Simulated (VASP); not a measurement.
A run of VASP 6.6.1:

Contents of INCAR:

```
  PREC = Accurate
  ENCUT = 520
  EDIFF = 1E-6
  ISMEAR = 0
  SIGMA = 0.1
  LREAL = F
  LASPH = T
  NELM = 60
  ALGO = Fast
  ISIF = 2
  LWAVE = F
  LCHARG = T
  GGA = PE
  LELF = T
  LVHAR = T
  NBANDS = 48
```

Contents of KPOINTS:

```
Automatic mesh
0
Gamma
  6 4 2
```

POSCAR

```
TaOs
1.0
    2.8875515868     -0.2275736815      0.1402478366
   -0.9973154598      5.6863982002      0.1410741232
   -0.4128428589     -0.2724057640      8.0543077992
Ta Os
4 4
Direct
    0.6249917492      0.5416363192      0.5352788140
    0.6250065784      0.5416908881      0.9647210064
    0.1250008218      0.0416685594      0.4647209990
    0.1250254672      0.0416658794      0.0352797918
    0.8464974372      0.3302900126      0.2499981314
    0.9035318954      0.2530485649      0.7500056040
    0.4034821771      0.7530679571      0.2500010300
    0.3464638736      0.8302651526      0.7499946236
```

Potentials or basis: VASP PAW PBE potentials, release 64 (Ta_pv, Os).

Command:

```sh
$ cat potpaw_PBE.64/Ta_pv/POTCAR potpaw_PBE.64/Os/POTCAR > POTCAR
$ mpirun -np 1 vasp_std > vasp.out
```

Hardware: 1 thread of Oxide Virtual Turin-like Processor (shared host).

**Question.** Estimate the wall time of this run.

**Answer.** Run time: 7 min on 1 thread of Oxide Virtual Turin-like Processor (shared host), peak memory 0.29 GiB. Counts: scf iterations 20, k points 28.
